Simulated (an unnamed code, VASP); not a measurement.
## Ir2Ru3 in VASP and in the unnamed code

Contents of INCAR:

```
PREC = Accurate ; ENCUT = 500
EDIFF = 1E-6 ; ISMEAR = 0
SIGMA = 0.2 ; LREAL = F
LASPH = T ; NELM = 300
ALGO = All ; ISIF = 2
LWAVE = F ; LCHARG = T
GGA = PE ; LVHAR = T
NBANDS = 71 ; GGA_COMPAT = F
ISEARCH = 1 ; KPAR = 4
```

Contents of KPOINTS:

```
Automatic mesh
0
Gamma
  12 12 1
```

Contents of POSCAR:

```
Ir2Ru3
1.0
    2.7338315290      0.0000000000      0.0000000000
   -1.3669157645      2.3675675538      0.0000000000
    0.0000000000      0.0000000000     21.7429101344
Ru Ir
6 4
Direct
    0.3333333333      0.6666666667      0.5987650560
    0.3333333333      0.6666666667      0.0000000000
    0.3333333333      0.6666666667      0.4012349440
    0.6666666667      0.3333333333      0.6962242215
    0.6666666667      0.3333333333      0.3037757785
    0.6666666667      0.3333333333      0.5000000000
    0.3333333333      0.6666666667      0.7962179151
    0.3333333333      0.6666666667      0.2037820849
    0.6666666667      0.3333333333      0.9006174999
    0.6666666667      0.3333333333      0.0993825001
```

Input for the unnamed code:

```yaml
crystal:
  lattice:
    - [2.733831529, 0.0, 0.0]
    - [-1.3669157645, 2.3675675538, 0.0]
    - [0.0, 0.0, 21.7429101344]
  atoms:
    - { symbol: Ru, position: [0.3333333333, 0.6666666667, 0.598765056] }
    - { symbol: Ru, position: [0.3333333333, 0.6666666667, 0.0] }
    - { symbol: Ru, position: [0.3333333333, 0.6666666667, 0.401234944] }
    - { symbol: Ru, position: [0.6666666667, 0.3333333333, 0.6962242215] }
    - { symbol: Ru, position: [0.6666666667, 0.3333333333, 0.3037757785] }
    - { symbol: Ru, position: [0.6666666667, 0.3333333333, 0.5] }
    - { symbol: Ir, position: [0.3333333333, 0.6666666667, 0.7962179151] }
    - { symbol: Ir, position: [0.3333333333, 0.6666666667, 0.2037820849] }
    - { symbol: Ir, position: [0.6666666667, 0.3333333333, 0.9006174999] }
    - { symbol: Ir, position: [0.6666666667, 0.3333333333, 0.0993825001] }
basis:
  ecutwfc: 420
kpoints:
  mp_grid: { grid: [12, 12, 1] }
hamiltonian:
  xc: pbe
scf:
  occupations: { method: gaussian, width: 0.2 }
  lower_state_search: "off"
output:
  forces: true
  stress: true
  eigenvalues: true
```

Alike in both runs: task single point; functional PBE; k mesh 12 × 12 × 1; occupations gaussian, width 0.2 eV; no spin polarisation.

|  | VASP | unnamed code |
| --- | --- | --- |
| version | VASP 6.6.1 | unnamed code |
| potentials or method | VASP PAW PBE potentials, release 64 (Ru_pv, Ir) | scalar-relativistic, plane waves, PAW |
| plane-wave cutoff (eV) | 500 | 420 |
| valence electrons in the cell | 120 | 164 |

```csv
,VASP,unnamed code,unnamed code less VASP
gap on the k mesh at the Fermi level (eV),none,none,-
pressure (GPa),0.2,0.1,-0.14
"traceless stress, the component that is largest in VASP (GPa)",-0.82,-0.84,-0.022
rms of the force components (eV/Å),0.017,0.012,-0.0049
```

Atom by atom the forces differ by 0.007 eV/Å (rms over components). A gap of «none» marks a metal or a gap that the smearing closes. VASP's potentials hold 120 valence electrons a cell and the unnamed code's 164, so a difference there can come from the potentials and not from the codes.

Neither program's run includes spin-orbit coupling.

Run times:

- unnamed code: 23 s of wall time on 4 threads of an Intel Xeon at 2.5 GHz (Skylake/Cascade Lake), started by `dft run input.yaml --threads 4 --pin off --max-ram 8192MiB --backend cpu --events-out ev --progress --plain --runs-dir out`.

Each run was timed once on a shared host, so it is rough. A time includes anything else that the run computed. The unnamed code was a development build.
